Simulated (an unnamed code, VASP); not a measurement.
# Ag: VASP beside the unnamed code

INCAR

```
PREC = Accurate
ENCUT = 600
EDIFF = 1E-6
ISMEAR = 0
SIGMA = 0.1
LREAL = False
LASPH = True
NELM = 100
ALGO = Fast
ISIF = 3
LWAVE = False
LCHARG = False
GGA = PS
IBRION = 2
NSW = 80
EDIFFG = -0.05
```

KPOINTS

```
Automatic mesh
0
Gamma
  4 4 2
```

POSCAR

```
Ag
1.0
    3.3724302770     -3.3674520411      0.0000000000
    3.3724302770      3.3674520411      0.0000000000
    0.0000000000      0.0000000000      8.8127321861
Ag
5
Direct
    0.5000000000      0.0000000000      0.3092481955
    0.0000000000      0.5000000000      0.6907518045
    0.0000000000      0.5000000000      0.3092481955
    0.5000000000      0.0000000000      0.6907518045
    0.0000000000      0.0000000000      0.0000000000
```

Input for the unnamed code:

```yaml
crystal:
  lattice:
    - [3.372430277, -3.3674520411, 0.0]
    - [3.372430277, 3.3674520411, 0.0]
    - [0.0, 0.0, 8.8127321861]
  atoms:
    - { symbol: Ag, position: [0.5, 0.0, 0.3092481955] }
    - { symbol: Ag, position: [0.0, 0.5, 0.6907518045] }
    - { symbol: Ag, position: [0.0, 0.5, 0.3092481955] }
    - { symbol: Ag, position: [0.5, 0.0, 0.6907518045] }
    - { symbol: Ag, position: [0.0, 0.0, 0.0] }
basis:
  ecutwfc: 420
kpoints:
  mp_grid: { grid: [4, 4, 2] }
hamiltonian:
  xc: pbesol
scf:
  occupations: { method: gaussian, width: 0.1 }
output:
  forces: true
  stress: true
  eigenvalues: true
relax:
  adjacent_minimum: "off"
  f_tol: 0.05
  max_steps: 60
  cell: { stress_tol: 0.5 }
```

Alike in both runs: task relaxation of cell and atoms; functional PBEsol; k mesh 4 × 4 × 2; occupations gaussian, width 0.1 eV; no spin polarisation.

|  | VASP | unnamed code |
| --- | --- | --- |
| version | VASP 6.6.1 | unnamed code |
| potentials or method | VASP PAW PBE potentials, release 64 (Ag), cutoff 600 eV | scalar-relativistic, plane waves, PAW |
| valence electrons in the cell | 55 | 95 |

|  | VASP | unnamed code | unnamed code less VASP |
| --- | --- | --- | --- |
| gap on the k mesh at the Fermi level, each at its own relaxed structure (eV) | none | none | - |
| relaxed volume (Å³/atom) | 19.72 | 19.80 | +0.074 |
| relaxed cell length with the largest relative difference (Å) | 3.803 | 3.810 | +0.0067 |

VASP's potentials were made for PBE, not for PBEsol. A gap of «none» marks a metal or a gap that the smearing closes. VASP's potentials hold 55 valence electrons a cell and the unnamed code's 95, so a difference there can come from the potentials and not from the codes.

Noted on VASP's run: the volume moved by over 15 %.

Run times:

- unnamed code: 68 s of wall time on 1 thread of an Arm Neoverse V1, started by `dft run input.yaml --threads 1 --pin off --max-ram 2560MiB --backend cpu --events-out ev --progress --plain --runs-dir out`.

Each run was timed once on a shared host, so it is rough. The unnamed code's time covers its whole relaxation, of 8 steps. The unnamed code was a development build. These times show the scale of the cost.
